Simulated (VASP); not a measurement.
# Al16NiN16 (a cell with a defect) in VASP: further runs

Runs on Al16NiN16 (a cell with a defect). Level: PBE. Tasks: relaxation of the atoms.

Program: VASP 6.6.1. These are calculated values, not measurements. Logs are shortened: lines on timing, memory, paths and dates and some standing lists are left out, and cuts for length are marked.

## (1) The cell of the first run

The cell holds a defect, 33 atoms: a = 6.260 Å, b = 6.260 Å, c = 10.035 Å, α = 90.00°, β = 90.00°, γ = 120.00°.

## (2) Relaxation of the atoms, PBE

INCAR reads:

```
  PREC = Accurate
  ENCUT = 520
  EDIFF = 1E-7
  ISMEAR = -1
  SIGMA = 0.01
  LREAL = Auto
  LASPH = True
  NELM = 120
  ALGO = Normal
  ISIF = 2
  LWAVE = False
  LCHARG = False
  GGA = PE
  IBRION = 2
  NSW = 90
  EDIFFG = -0.02
  GGA_COMPAT = False
  NELMIN = 4
```

KPOINTS reads:

```
regular mesh
0
Gamma
  1 1 1
```

POSCAR reads:

```
Al16NiN16
1.0
    6.2595139100      0.0000000600      0.0000000000
   -3.1297570100      5.4208980300      0.0000000000
    0.0000000000      0.0000000000     10.0348065900
Al N Ni
16 16 1
Direct
    0.3333333300      0.1666666700      0.2496176900
    0.1666666700      0.3333333300      0.4996176900
    0.3333333300      0.1666666700      0.7496176900
    0.1666666700      0.3333333300      0.9996176900
    0.3333333300      0.6666666700      0.2496176900
    0.1666666700      0.8333333300      0.4996176900
    0.3333333300      0.6666666700      0.7496176900
    0.1666666700      0.8333333300      0.9996176900
    0.8333333300      0.1666666700      0.2496176900
    0.6666666700      0.3333333300      0.4996176900
    0.8333333300      0.1666666700      0.7496176900
    0.6666666700      0.3333333300      0.9996176900
    0.8333333300      0.6666666700      0.2496176900
    0.6666666700      0.8333333300      0.4996176900
    0.8333333300      0.6666666700      0.7496176900
    0.6666666700      0.8333333300      0.9996176900
    0.3333333300      0.1666666700      0.4403823100
    0.1666666700      0.3333333300      0.1903823100
    0.3333333300      0.1666666700      0.9403823100
    0.1666666700      0.3333333300      0.6903823100
    0.3333333300      0.6666666700      0.4403823100
    0.1666666700      0.8333333300      0.1903823100
    0.3333333300      0.6666666700      0.9403823100
    0.1666666700      0.8333333300      0.6903823100
    0.8333333300      0.1666666700      0.4403823100
    0.6666666700      0.3333333300      0.1903823100
    0.8333333300      0.1666666700      0.9403823100
    0.6666666700      0.3333333300      0.6903823100
    0.8333333300      0.6666666700      0.4403823100
    0.6666666700      0.8333333300      0.1903823100
    0.8333333300      0.6666666700      0.9403823100
    0.6666666700      0.8333333300      0.6903823100
    0.0000000000      0.0000000000      0.3450000000
```

Potentials or basis: VASP PAW PBE potentials, release 64 (Al, N, Ni).

Run with:

```bash
> cat potpaw_PBE.64/Al/POTCAR potpaw_PBE.64/N/POTCAR potpaw_PBE.64/Ni/POTCAR > POTCAR
> mpirun -np 1 vasp_gam > vasp.out
```

OUTCAR:

```text
PREC = Accurate
   ENCUT = 520
   EDIFF = 1E-7
   ISMEAR = -1
   LREAL = Auto
   LASPH = True
   NELM = 120
   ISIF = 2
   GGA = PE
   IBRION = 2
   NSW = 90
   EDIFFG = -0.02
   NELMIN = 4

 ion  position               nearest neighbor table
   1  0.333  0.167  0.250-  18 1.90  26 1.90  22 1.90  17 1.91  33 2.04   4 3.09   2 3.09  12 3.09
                            10 3.09   8 3.09   6 3.09  13 3.13  13 3.13   9 3.13   9 3.13   5 3.13
   2  0.167  0.333  0.500-  17 1.90  25 1.90  21 1.90  20 1.91  33 2.38   3 3.09   1 3.09  11 3.09
                             9 3.09   7 3.09   5 3.09  14 3.13  14 3.13  10 3.13  10 3.13   6 3.13
   3  0.333  0.167  0.750-  20 1.90  28 1.90  24 1.90  19 1.91   2 3.09   4 3.09  10 3.09  12 3.09
                             6 3.09   8 3.09  15 3.13  15 3.13  11 3.13  11 3.13   7 3.13   7 3.13
   4  0.167  0.333  1.000-  19 1.90  27 1.90  23 1.90  18 1.91   1 3.09   3 3.09   9 3.09  11 3.09
                             5 3.09   7 3.09  16 3.13  16 3.13  12 3.13  12 3.13   8 3.13   8 3.13
   5  0.333  0.667  0.250-  22 1.90  30 1.90  18 1.90  21 1.91   6 3.09   8 3.09  14 3.09  16 3.09
                             2 3.09   4 3.09   9 3.13   9 3.13  13 3.13  13 3.13   1 3.13   1 3.13
   6  0.167  0.833  0.500-  21 1.90  29 1.90  17 1.90  24 1.91  33 2.38   7 3.09   5 3.09  15 3.09
                            13 3.09   3 3.09   1 3.09  10 3.13  10 3.13  14 3.13  14 3.13   2 3.13
   7  0.333  0.667  0.750-  24 1.90  32 1.90  20 1.90  23 1.91   6 3.09   8 3.09  14 3.09  16 3.09
                             2 3.09   4 3.09  11 3.13  11 3.13  15 3.13  15 3.13   3 3.13   3 3.13
   8  0.167  0.833  1.000-  23 1.90  31 1.90  19 1.90  22 1.91   5 3.09   7 3.09  13 3.09  15 3.09
                             1 3.09   3 3.09  12 3.13  12 3.13  16 3.13  16 3.13   4 3.13   4 3.13
   9  0.833  0.167  0.250-  26 1.90  18 1.90  30 1.90  25 1.91  33 2.04  12 3.09  10 3.09   4 3.09
[... 17 lines left out ...]
  19  0.333  0.167  0.940-   4 1.90  12 1.90   8 1.90   3 1.91
  20  0.167  0.333  0.690-   3 1.90  11 1.90   7 1.90   2 1.91
  21  0.333  0.667  0.440-   6 1.90  14 1.90   2 1.90   5 1.91
  22  0.167  0.833  0.190-   5 1.90  13 1.90   1 1.90   8 1.91  33 2.38
  23  0.333  0.667  0.940-   8 1.90  16 1.90   4 1.90   7 1.91
  24  0.167  0.833  0.690-   7 1.90  15 1.90   3 1.90   6 1.91
  25  0.833  0.167  0.440-  10 1.90   2 1.90  14 1.90   9 1.91  33 2.04
  26  0.667  0.333  0.190-   9 1.90   1 1.90  13 1.90  12 1.91
  27  0.833  0.167  0.940-  12 1.90   4 1.90  16 1.90  11 1.91
  28  0.667  0.333  0.690-  11 1.90   3 1.90  15 1.90  10 1.91
  29  0.833  0.667  0.440-  14 1.90   6 1.90  10 1.90  13 1.91  33 2.04
  30  0.667  0.833  0.190-  13 1.90   5 1.90   9 1.90  16 1.91  33 2.38
  31  0.833  0.667  0.940-  16 1.90   8 1.90  12 1.90  15 1.91
  32  0.667  0.833  0.690-  15 1.90   7 1.90  11 1.90  14 1.91
  33  0.000  0.000  0.345-   1 2.04  17 2.04  13 2.04  29 2.04  25 2.04   9 2.04  14 2.38  30 2.38
                            18 2.38   2 2.38  22 2.38   6 2.38

  LATTYP: Found a hexagonal cell.
 ALAT       =     6.2595139100
 C/A-ratio  =     1.6031287308

  Lattice vectors:

 A1 = (   6.2595139100,   0.0000000600,   0.0000000000)
 A2 = (  -3.1297570100,   5.4208980300,   0.0000000000)
 A3 = (   0.0000000000,   0.0000000000,  10.0348065900)

Analysis of symmetry for initial positions (statically):
=====================================================================
 Subroutine PRICEL returns:
 Original cell was already a primitive cell.

 Routine SETGRP: Setting up the symmetry group for a
 hexagonal supercell.

 Subroutine GETGRP returns: Found  6 space group operations
 (whereof  6 operations were pure point group operations)
 out of a pool of 24 trial point group operations.

The static configuration has the point symmetry C_3v.

Analysis of symmetry for dynamics (positions and initial velocities):
=====================================================================
 Subroutine PRICEL returns:
 Original cell was already a primitive cell.

 Routine SETGRP: Setting up the symmetry group for a
 hexagonal supercell.

 Subroutine GETGRP returns: Found  6 space group operations
 (whereof  6 operations were pure point group operations)
 out of a pool of 24 trial point group operations.

The dynamic configuration has the point symmetry C_3v.

 Subroutine INISYM returns: Found  6 space group operations
 (whereof  6 operations are pure point group operations),
 and found     1 'primitive' translations

----------------------------------------------------------------------------------------

[... 102 lines left out ...]
     0.000000000  0.000000000  0.000000000

 Subroutine IBZKPT returns following result:
 ===========================================

 Found      1 irreducible k-points:

 Following reciprocal coordinates:
            Coordinates               Weight
  0.000000  0.000000  0.000000      1.000000
   k-points           NKPTS =      1   k-points in BZ     NKDIM =      1   number of bands    NBANDS=     86
   number of dos      NEDOS =    301   number of ions     NIONS =     33
   total plane-waves  NPLWV = 184320
   dimension x,y,z NGX =    48 NGY =   48 NGZ =   80
   dimension x,y,z NGXF=    96 NGYF=   96 NGZF=  160
   ions per type =              16  16   1
   NGX,Y,Z   is equivalent  to a cutoff of  12.75, 12.75, 13.25 a.u.
   NGXF,Y,Z  is equivalent  to a cutoff of  25.50, 25.50, 26.51 a.u.
 SYSTEM =  unknown system
   PREC   = accura    normal or accurate (medium, high low for compatibility)
   ISTART =      0    job   : 0-new  1-cont  2-samecut
   ICHARG =      2    charge: 1-file 2-atom 10-const
   ISPIN  =      1    spin polarized calculation?
   LNONCOLLINEAR =      F non collinear calculations
   LSORBIT =      F    spin-orbit coupling
   LASPH  =      T    aspherical Exc in radial PAW
   ENCUT  =  520.0 eV  38.22 Ry    6.18 a.u.  11.64 11.64 18.66*2*pi/ulx,y,z
   NELM   =    120;   NELMIN=  4; NELMDL= -5     # of ELM steps
   EDIFF  = 0.1E-06   stopping-criterion for ELM
   LREAL  =      T    real-space projection
   EDIFFG = -.2E-01   stopping-criterion for IOM
   NSW    =     90    number of steps for IOM
   IBRION =      2    ionic relax: 0-MD 1-quasi-New 2-CG
   NFREE  =      1    steps in history (QN), initial steepest desc. (CG)
   ISIF   =      2    stress and relaxation
   ISYM   =      2    0-nonsym 1-usesym 2-fastsym
   POTIM  = 0.5000    time-step for ionic-motion
   TEBEG  =    0.0;   TEEND  =   0.0 temperature during run
   PSTRESS=    0.0 pullay stress
   NELECT =     138.0000    total number of electrons
   NUPDOWN=      -1.0000    fix difference up-down
   EMIN   =  10.00;   EMAX   =-10.00  energy-range for DOS
   EFERMI =   0.00;   METHOD = LEGACY
   ISMEAR =    -1;   SIGMA  =   0.01  broadening in eV -4-tet -1-fermi 0-gaus
   EFERMI_NEDOS =   21; number of points for ismear=-14 and -15
   IALGO  =     38    algorithm
   IMIX   =      4    mixing-type and parameters
     AMIX     =   0.40;   BMIX     =  1.00
     AMIX_MAG =   1.60;   BMIX_MAG =  1.00
  volume/ion in A,a.u.               =      10.32        69.63
  Fermi-wavevector in a.u.,A,eV,Ry     =   1.211512  2.289425 19.970092  1.467760
  Thomas-Fermi vector in A             =   2.347025
   LORBIT       =      0    0 simple, 1 ext, 2 COOP (PROOUT), +10 PAW based schemes
   GGA     = PE    functional components
   LHFCALC =     F    Hartree Fock is set to
   AEXX    =    0.0000 exact exchange contribution
   IVDW    =     0    specifies the selected vdW correction
   LEPSILON=     F    determine dielectric tensor
   LRPA    =     F    only Hartree local field effects (RPA)
 conjugate gradient relaxation of ions
 non-spin polarized calculation
  energy-cutoff  :      520.00
  volume of cell :      340.50
 maximum number of plane-waves:      4582
 NGX is ok and might be reduce to    48

--------------------------------------- Ionic step        1  -------------------------------------------

 number of electron     137.9999990 magnetization

 Free energy of the ion-electron system (eV)
  ---------------------------------------------------
  ext. energy  EPLUGINS =         0.00000000
  ---------------------------------------------------
  free energy    TOTEN  =      -227.05469943 eV

  energy without entropy =     -227.05469943  energy(sigma->0) =     -227.05469943

------------------------ aborting loop because EDIFF is reached ----------------------------------------

  FORCE on cell =-STRESS in cart. coord.  units (eV):
  Direction    XX          YY          ZZ          XY          YZ          ZX
  --------------------------------------------------------------------------------------
  -------------------------------------------------------------------------------------
  Total       26.4926355     26.4926355     -1.8503918     -0.0000000      0.0000000     -0.0000000
  in kB      124.6564890    124.6564889     -8.7066970     -0.0000001      0.0000000     -0.0000000
  external PRESSURE =      80.2020936 kB  Pullay stress =       0.0000000 kB
[... 182 lines left out ...]
  FREE ENERGIE OF THE ION-ELECTRON SYSTEM (eV)
  ---------------------------------------------------
  free  energy   TOTEN  =      -228.3732768992 eV

  energy  without entropy=     -228.3732768992  energy(sigma->0) =     -228.37327690

[... ionic steps 4 to 15 ...]

--------------------------------------- Ionic step       16  -------------------------------------------

 number of electron     138.0000004 magnetization

------------------------ aborting loop because EDIFF is reached ----------------------------------------
[... 129 lines left out ...]
--------------------------------------- Ionic step       18  -------------------------------------------

 number of electron     138.0000005 magnetization

 Free energy of the ion-electron system (eV)
  ---------------------------------------------------
  ext. energy  EPLUGINS =         0.00000000
  ---------------------------------------------------
  free energy    TOTEN  =      -229.32266668 eV

  energy without entropy =     -229.32266668  energy(sigma->0) =     -229.32266668

 E-fermi :   8.5334     XC(G=0): -11.0037

 val. band max:        8.2608902648   @ k =   0.0000   0.0000   0.0000
 cond. band min:      10.3459636136   @ k =   0.0000   0.0000   0.0000
 fundamental gap:      2.0850733488
 Fermi energy:         8.5334487034

 k-point     1 :       0.0000    0.0000    0.0000
  band No.  band energies     occupation
      1      -8.7311      2.00000
      2      -7.8927      2.00000
      3      -7.7797      2.00000
      4      -6.8385      2.00000
      5      -6.7745      2.00000
      6      -6.7745      2.00000
[... 73 lines left out ...]
     80      12.2212      0.00000
     81      12.3028      0.00000
 [bands above 81 left out]

------------------------ aborting loop because EDIFF is reached ----------------------------------------

  FORCE on cell =-STRESS in cart. coord.  units (eV):
  Direction    XX          YY          ZZ          XY          YZ          ZX
  --------------------------------------------------------------------------------------
  -------------------------------------------------------------------------------------
  Total       25.2147123     25.2147123     -6.4698444     -0.0000000      0.0000000     -0.0000000
  in kB      118.6434438    118.6434437    -30.4427277     -0.0000001      0.0000000     -0.0000000
  external PRESSURE =      68.9480532 kB  Pullay stress =       0.0000000 kB
[... 48 lines left out ...]
  FREE ENERGIE OF THE ION-ELECTRON SYSTEM (eV)
  ---------------------------------------------------
  free  energy   TOTEN  =      -229.3226666829 eV

  energy  without entropy=     -229.3226666829  energy(sigma->0) =     -229.32266668

 reached required accuracy - stopping structural energy minimisation
```

It took 33 min on 1 thread of Intel Xeon 8259CL, shared host; peak memory 0.48 GiB.

What came out:

```
Free energy                  : -229.3227 eV
Energy gained by relaxing    : 68.7 meV/atom
Ionic steps                  : 18
Pressure after relaxing      : 6.9 GPa
Largest force after relaxing : 0.015 eV/Å
Band gap on the k mesh       : 2.09 eV
```

Forces on the atoms (eV/Å):
```
Al  -0.001  0.000  0.005
Al   0.000 -0.014 -0.007
Al  -0.005 -0.003 -0.006
Al   0.000  0.000  0.001
Al   0.000  0.000 -0.007
Al  -0.012  0.007 -0.007
Al   0.000  0.000 -0.002
Al   0.000  0.000  0.001
Al   0.001  0.000  0.005
Al   0.000  0.000  0.003
Al   0.005 -0.003 -0.006
Al   0.000  0.000 -0.004
Al   0.000  0.001  0.005
Al   0.012  0.007 -0.007
Al   0.000  0.005 -0.006
Al   0.000  0.000  0.001
N    0.003  0.002  0.008
N    0.000  0.000 -0.007
N    0.004  0.002 -0.001
N    0.000  0.001  0.006
N    0.000  0.000  0.002
N    0.000  0.000 -0.007
N    0.000  0.000 -0.003
N    0.001  0.000  0.006
N   -0.003  0.002  0.008
N    0.000  0.000 -0.004
N   -0.004  0.002 -0.001
N    0.000  0.000  0.011
N    0.000 -0.004  0.008
N    0.000  0.000 -0.007
N    0.000 -0.004 -0.001
N   -0.001  0.000  0.006
Ni   0.000  0.000  0.007
```

Stress tensor (GPa, compression positive):
```
11.86  0.00  0.00
 0.00 11.86  0.00
 0.00  0.00 -3.04
```

The path:
| step | energy change (eV) | largest force (eV/Å) | pressure (GPa) |
| --- | --- | --- | --- |
| 1 | 0.0000 | 4.8960 | 8.02 |
| 2 | -0.8609 | 4.9140 | 7.03 |
| 3 | -1.3186 | 2.4820 | 6.63 |
| 4 | -1.9363 | 1.6941 | 6.53 |
| 5 | -1.9983 | 1.2816 | 6.64 |
| 6 | -2.1845 | 0.7162 | 6.92 |
| 7 | -2.1926 | 0.4296 | 6.83 |
| 8 | -2.2389 | 0.2555 | 6.89 |
| 9 | -2.2390 | 0.2523 | 6.88 |
| 10 | -2.2555 | 0.1775 | 6.89 |
| 11 | -2.2566 | 0.2032 | 6.89 |
| 12 | -2.2637 | 0.1044 | 6.90 |
| 13 | -2.2643 | 0.1373 | 6.90 |
| 14 | -2.2667 | 0.1058 | 6.91 |
| 15 | -2.2669 | 0.1019 | 6.91 |
| 16 | -2.2678 | 0.0290 | 6.90 |
| 17 | -2.2678 | 0.0284 | 6.89 |
| 18 | -2.2680 | 0.0153 | 6.89 |

Final structure:
```cif
data_structure
_symmetry_space_group_name_H-M 'P 1'
_symmetry_Int_Tables_number 1
_cell_length_a 6.2595
_cell_length_b 6.2595
_cell_length_c 10.0348
_cell_angle_alpha 90.000
_cell_angle_beta 90.000
_cell_angle_gamma 120.000
_cell_volume 340.50
loop_
_atom_site_label
_atom_site_type_symbol
_atom_site_fract_x
_atom_site_fract_y
_atom_site_fract_z
_atom_site_occupancy
Al1 Al 0.33580 0.16790 0.24106 1
Al2 Al 0.17581 0.35162 0.50526 1
Al3 Al 0.33479 0.16740 0.74673 1
Al4 Al 0.16657 0.33315 0.99422 1
Al5 Al 0.33333 0.66667 0.24186 1
Al6 Al 0.17581 0.82419 0.50526 1
Al7 Al 0.33333 0.66667 0.75297 1
Al8 Al 0.16657 0.83343 0.99422 1
Al9 Al 0.83210 0.16790 0.24106 1
Al10 Al 0.66667 0.33333 0.49803 1
Al11 Al 0.83260 0.16740 0.74673 1
Al12 Al 0.66667 0.33333 0.99312 1
Al13 Al 0.83210 0.66420 0.24106 1
Al14 Al 0.64838 0.82419 0.50526 1
Al15 Al 0.83260 0.66521 0.74673 1
Al16 Al 0.66685 0.83343 0.99422 1
N1 N 0.34772 0.17386 0.44348 1
N2 N 0.16809 0.33617 0.18434 1
N3 N 0.33316 0.16658 0.93852 1
N4 N 0.16833 0.33665 0.69473 1
N5 N 0.33333 0.66667 0.43634 1
N6 N 0.16809 0.83191 0.18434 1
N7 N 0.33333 0.66667 0.94125 1
N8 N 0.16833 0.83167 0.69473 1
N9 N 0.82614 0.17386 0.44348 1
N10 N 0.66667 0.33333 0.18506 1
N11 N 0.83342 0.16658 0.93852 1
N12 N 0.66667 0.33333 0.69165 1
N13 N 0.82614 0.65228 0.44348 1
N14 N 0.66383 0.83191 0.18434 1
N15 N 0.83342 0.66684 0.93852 1
N16 N 0.66335 0.83167 0.69473 1
Ni1 Ni 0.00000 0.00000 0.39974 1
```

Caveat: the k points lie up to 1.16 Å⁻¹ apart. Spin polarisation is off, so any magnetic state and its effect on volume and gap are missing.

(Part 1 of 2 ends here.)
